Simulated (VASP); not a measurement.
# CuSi16O32 (a cell with a defect) in VASP: single point with PBE

Aim: the single point of CuSi16O32 (a cell with a defect) with PBE.

All numbers are computed with VASP 6.6.1; they aren't measurements. Logs are shortened: lines on timing, memory, paths and dates and some standing lists are left out, and cuts for length are marked.

## (1) The cell of the first run

The cell holds a defect, 49 atoms: a = 10.098 Å, b = 10.098 Å, c = 10.098 Å, α = 119.58°, β = 119.58°, γ = 90.74°.

## (2) Single point, PBE, collinear spin

INCAR

```
ALGO = Normal ; EDIFF = 1E-6
ENCUT = 520 ; GGA = PE
GGA_COMPAT = F ; ISIF = 2
ISMEAR = -1 ; ISPIN = 2
LASPH = T ; LCHARG = F
LMAXMIX = 4 ; LORBIT = 11
LREAL = Auto ; LWAVE = F
MAGMOM = 0 0 0 0 0 0 0 0 0 0 0 0 0 0 0 0 0 0 0 0.04 0.01 0 0 0 0 0 0 0 0.02 0.02 0 0 0 0 0 0 0 0 0.02 0 0.05 0 0 0 0 0.01 0 0 0.2 ; NBANDS = 168
NELM = 200 ; NUPDOWN = 1.0
PREC = Accurate ; SIGMA = 0.01
```

KPOINTS

```
k-points
0
Gamma
  1 1 1
```

POSCAR

```
CuSi16O32
1.0
   -5.0813926900      5.0813926900      7.0944098900
    5.0813926900     -5.0813926900      7.0944098900
    5.0813926900      5.0813926900     -7.0944098900
Si O Cu
16 32 1
Direct
    0.0862061011      0.1026757001      0.6990106289
    0.1039256542      0.5890265213      0.2006375146
    0.5971717510      0.1048720701      0.2001943290
    0.6264676445      0.5998969761      0.7154143011
    0.4649842122      0.2749943690     -0.0050340530
    0.4804894522      0.7701265832      0.5075891901
    0.9702745615      0.2677735508      0.4900505928
    0.9962702951      0.7545541801     -0.0075011916
    0.0127890664      0.2112480444     -0.0044470092
    0.0108598823      0.7307363459      0.4878426351
    0.5255966589      0.2204629889      0.4998729984
    0.5330726267      0.7334801846      0.0000056087
    0.1465613022      0.1244241625      0.2871020976
    0.1547668775      0.6445193237      0.7790412474
    0.6404775511      0.1434207098      0.7955846451
    0.6411056670      0.6521147552      0.2930492861
    0.0194692738      0.1024788001      0.8162988482
    0.0219533538      0.6175097661      0.3125668684
    0.5430519689      0.1097907285      0.3294806369
    0.5932295387      0.6314322543      0.8686884225
    0.0322222625      0.4603905094      0.6472855378
    0.0487769924      0.9335324668      0.1735762327
    0.5201014401      0.4660890823      0.1550984244
    0.5294453947      0.9554762355      0.6748917490
    0.2747745535      0.2160642711      0.8311920093
    0.2915488939      0.7078360476      0.3394436536
    0.7842026368      0.2173659100      0.3228575511
    0.8120211489      0.7044635297      0.8186847098
    0.3383916741      0.1627070627      0.4276621849
    0.3403106034      0.6491958040      0.8909144158
    0.8282878937      0.1694873042      0.9374096415
    0.8264972578      0.6628299228      0.4191695328
    0.1190426629      0.1654934126      0.1405715999
    0.1325475853      0.7193888672      0.6611405977
    0.6339372659      0.1944805782      0.6634870016
    0.6318372685      0.7288097975      0.1814289027
    0.0931385658      0.4012348094      0.0889482525
    0.0645748636      0.9171479207      0.5556263159
    0.5945616459      0.4090240271      0.5802174089
    0.5742390639      0.9180804292      0.0589578524
    0.0812000639      0.2293990019      0.4106328968
    0.1183458879      0.7574601422      0.9322545587
    0.5747434517      0.2560548364      0.9150113529
    0.5928698012      0.7626983408      0.4343050488
    0.4837962086      0.1690229570      0.0791589087
    0.5046489947      0.6560235384      0.5852648440
    0.9760615350      0.1686589683      0.5786239481
    1.0012475482      0.6246974335      0.0442500735
    0.2675357999      0.5046868279      0.4956864493
```

Potentials or basis: VASP PAW PBE potentials, release 64 (Si, O, Cu).

Launch:

```sh
cat potpaw_PBE.64/Si/POTCAR potpaw_PBE.64/O/POTCAR potpaw_PBE.64/Cu/POTCAR > POTCAR
mpirun -np 1 vasp_gam > vasp.out
```

OUTCAR:

```text
EDIFF = 1E-6
   ENCUT = 520
   GGA = PE
   ISIF = 2
   ISMEAR = -1
   ISPIN = 2
   LASPH = T
   LORBIT = 11
   LREAL = Auto
   NELM = 200
   NUPDOWN = 1.0
   PREC = Accurate

 ion  position               nearest neighbor table
   1  0.086  0.103  0.699-  47 1.63  25 1.63  17 1.63  38 1.63  10 3.11   7 3.11   9 3.11
   2  0.104  0.589  0.201-  37 1.63  48 1.63  26 1.63  18 1.63   8 3.11
   3  0.597  0.105  0.200-  27 1.62  45 1.63  19 1.63  40 1.63   7 3.11  12 3.12  11 3.12   5 3.14

   4  0.626  0.600  0.715-  39 1.62  20 1.62  28 1.63  46 1.65   8 3.07  12 3.14
   5  0.465  0.275  0.995-  25 1.63  45 1.63  23 1.63  43 1.63   3 3.14  15 3.15
   6  0.480  0.770  0.508-  44 1.62  24 1.62  26 1.62  46 1.65  15 3.11  16 3.12
   7  0.970  0.268  0.490-  21 1.62  27 1.62  47 1.62  41 1.62   3 3.11   1 3.11
   8  0.996  0.755  0.992-  22 1.63  48 1.63  42 1.63  28 1.64   4 3.07  14 3.09  13 3.09   2 3.11
[... 38 lines left out ...]
  44  0.593  0.763  0.434-   6 1.62  16 1.63
  45  0.484  0.169  0.079-   3 1.63   5 1.63
  46  0.505  0.656  0.585-   6 1.65   4 1.65  49 2.30
  47  0.976  0.169  0.579-   7 1.62   1 1.63
  48  0.001  0.625  0.044-   8 1.63   2 1.63
  49  0.268  0.505  0.496-  46 2.30

  LATTYP: Found a body centered tetragonal cell.
 ALAT       =    10.1627853800
 C/A-ratio  =     1.3961546219

  Lattice vectors:

 A1 = (  -5.0813926900,   5.0813926900,   7.0944098900)
 A2 = (   5.0813926900,  -5.0813926900,   7.0944098900)
 A3 = (   5.0813926900,   5.0813926900,  -7.0944098900)

Analysis of symmetry for initial positions (statically):
=====================================================================
 Subroutine PRICEL returns:
 Original cell was already a primitive cell.

 Routine SETGRP: Setting up the symmetry group for a
 body centered tetragonal supercell.

 Subroutine GETGRP returns: Found  1 space group operations
 (whereof  1 operations were pure point group operations)
 out of a pool of 16 trial point group operations.

The static configuration has the point symmetry C_1 .

Analysis of symmetry for dynamics (positions and initial velocities):
=====================================================================
 Subroutine PRICEL returns:
 Original cell was already a primitive cell.

 Routine SETGRP: Setting up the symmetry group for a
 body centered tetragonal supercell.

 Subroutine GETGRP returns: Found  1 space group operations
[... 223 lines left out ...]
   NGX = 37   NGY = 37   NGZ = 37

 number of electron     266.9999993 magnetization       1.0001506

 Free energy of the ion-electron system (eV)
  ---------------------------------------------------
  ext. energy  EPLUGINS =         0.00000000
  ---------------------------------------------------
  free energy    TOTEN  =      -379.41536837 eV

  energy without entropy =     -379.41536837  energy(sigma->0) =     -379.41536837

 E-fermi :   2.9977     XC(G=0):  -8.3061

 val. band max:        3.7116796394   @ k =   0.0000   0.0000   0.0000
 cond. band min:       4.2785901377   @ k =   0.0000   0.0000   0.0000
 fundamental gap:      0.5669104983
 Fermi energy:         3.9776956735

 spin component 1

 k-point     1 :       0.0000    0.0000    0.0000
  band No.  band energies     occupation
      1     -19.4318      1.00000
      2     -19.0540      1.00000
      3     -18.9965      1.00000
      4     -18.9892      1.00000
      5     -18.9635      1.00000
      6     -18.6019      1.00000
[... 137 lines left out ...]
    144       8.4862      0.00000
    145       8.5022      0.00000
 Fermi energy:         2.9977428446

 spin component 2

 k-point     1 :       0.0000    0.0000    0.0000
  band No.  band energies     occupation
      1     -19.4213      1.00000
      2     -19.0360      1.00000
      3     -18.9889      1.00000
      4     -18.9806      1.00000
      5     -18.9589      1.00000
      6     -18.5852      1.00000
[... 137 lines left out ...]
    144       8.4972      0.00000
    145       8.5033      0.00000
 [bands above 145 left out]

------------------------ aborting loop because EDIFF is reached ----------------------------------------

  FORCE on cell =-STRESS in cart. coord.  units (eV):
  Direction    XX          YY          ZZ          XY          YZ          ZX
  --------------------------------------------------------------------------------------
  -------------------------------------------------------------------------------------
  Total        0.5132957      0.3653284      1.4424959      0.0048267      0.3567151      0.1707952
  in kB        1.1223710      0.7988261      3.1541575      0.0105540      0.7799923      0.3734603
  external PRESSURE =       1.6917849 kB  Pullay stress =       0.0000000 kB

 VOLUME and BASIS-vectors are now :
 -----------------------------------------------------------------------------
  energy-cutoff  :      520.00
  volume of cell :      732.73
      direct lattice vectors                 reciprocal lattice vectors
    -5.081392690  5.081392690  7.094409890     0.000000000  0.098398221  0.070478025
     5.081392690 -5.081392690  7.094409890     0.098398221  0.000000000  0.070478025
     5.081392690  5.081392690 -7.094409890     0.098398221  0.098398221  0.000000000

 POSITION                                       TOTAL-FORCE (eV/Angst)
 -----------------------------------------------------------------------------------
      3.63564      3.46826     -3.61906        -0.014442     -0.016599     -0.003005
      3.48451     -1.44547      3.49268        -0.012605     -0.022577     -0.012728
     -1.48430      3.51883      3.56033        -0.020763     -0.008014      0.009589
      3.50028      3.77032      3.62489        -0.012896     -0.010102      0.010378
      4.09040      6.02123     -1.80898         0.017673     -0.017963      0.002497
      4.05102      1.10750      5.27134         0.027795     -0.012981     -0.001215
[... 41 lines left out ...]
      3.39285     -2.94314      4.12678         0.010614      0.009499      0.020625
      3.72384      1.31372      1.96186         0.002464     -0.001115     -0.008099
 -----------------------------------------------------------------------------------
    total drift:                               -0.004692     -0.007638      0.001431

  FREE ENERGIE OF THE ION-ELECTRON SYSTEM (eV)
  ---------------------------------------------------
  free  energy   TOTEN  =      -379.4153683693 eV

  energy  without entropy=     -379.4153683693  energy(sigma->0) =     -379.41536837

 total charge

# of ion       s       p       d       tot
------------------------------------------
    1        0.636   0.974   0.000   1.610
    2        0.632   0.969   0.000   1.601
    3        0.636   0.975   0.000   1.612
    4        0.634   0.967   0.000   1.602
    5        0.632   0.969   0.000   1.601
    6        0.636   0.973   0.000   1.608
[... 41 lines left out ...]
   48        1.547   3.687   0.000   5.235
   49        0.389   0.057   9.383   9.829
--------------------------------------------------
tot         60.047 133.644   9.383 203.074

 magnetization (x)

# of ion       s       p       d       tot
------------------------------------------
    1        0.001   0.000   0.000   0.001
    2        0.000  -0.000   0.000  -0.000
    3        0.000   0.000   0.000   0.001
    4        0.001  -0.000   0.000   0.000
    5        0.000   0.000   0.000   0.000
    6        0.001   0.001   0.000   0.002
[... 41 lines left out ...]
   48        0.001  -0.000   0.000   0.001
   49        0.289   0.006   0.003   0.298
--------------------------------------------------
tot          0.352   0.109   0.003   0.464
```

Wall time 14 min (1 thread of Intel Xeon 8259CL, shared host); peak memory 1.4 GiB.

Results:

```yaml
Free_energy: -379.4154 eV
Pressure: 0.2 GPa
Largest_force: 0.032 eV/Å
Net_moment: 1.00 μB per cell
Site_moments: Si +0.00, -0.00 (each value once); O +0.00, +0.01, +0.02, +0.04 (each value once); Cu +0.30 μB
Valence_electrons_inside_the_program's_atomic_spheres: Si 1.61, 1.60 (each value once); O 5.24, 5.23, 5.21 (each value once); Cu 9.83
```

Forces on the atoms (eV/Å):
```
Si  -0.014 -0.017 -0.003
Si  -0.013 -0.023 -0.013
Si  -0.021 -0.008  0.010
Si  -0.013 -0.010  0.010
Si   0.018 -0.018  0.002
Si   0.028 -0.013 -0.001
Si   0.013 -0.012  0.002
Si   0.004 -0.011 -0.018
Si  -0.016  0.019 -0.009
Si  -0.024  0.006 -0.001
Si  -0.022  0.023 -0.004
Si  -0.015  0.013  0.011
Si   0.024  0.017 -0.013
Si   0.002 -0.002 -0.001
Si   0.011  0.010 -0.004
Si   0.029  0.010  0.008
O    0.005 -0.002  0.008
O    0.007  0.009  0.026
O    0.010  0.000  0.007
O    0.000 -0.007  0.005
O   -0.002  0.008  0.026
O    0.005  0.002  0.024
O   -0.013  0.007  0.004
O   -0.015  0.003  0.021
O   -0.004  0.003 -0.007
O   -0.001  0.011 -0.016
O    0.001 -0.006 -0.012
O    0.000  0.004 -0.013
O    0.001 -0.004  0.018
O    0.003  0.000  0.011
O   -0.008 -0.007  0.016
O   -0.002 -0.003  0.011
O    0.012 -0.007 -0.004
O   -0.003  0.008 -0.006
O    0.005 -0.013 -0.006
O   -0.007 -0.002 -0.016
O    0.005 -0.002 -0.025
O    0.009  0.003 -0.018
O    0.007 -0.003 -0.022
O    0.008  0.007 -0.013
O   -0.017 -0.006 -0.021
O   -0.001 -0.001 -0.001
O    0.003  0.003 -0.012
O   -0.009 -0.004 -0.016
O   -0.004 -0.003  0.004
O    0.005  0.000  0.021
O   -0.003  0.008  0.018
O    0.011  0.009  0.021
Cu   0.002 -0.001 -0.008
```

Caveat: the k points lie up to 0.76 Å⁻¹ apart; the total moment is fixed, so each spin has its own Fermi level and the state may be an excited one.
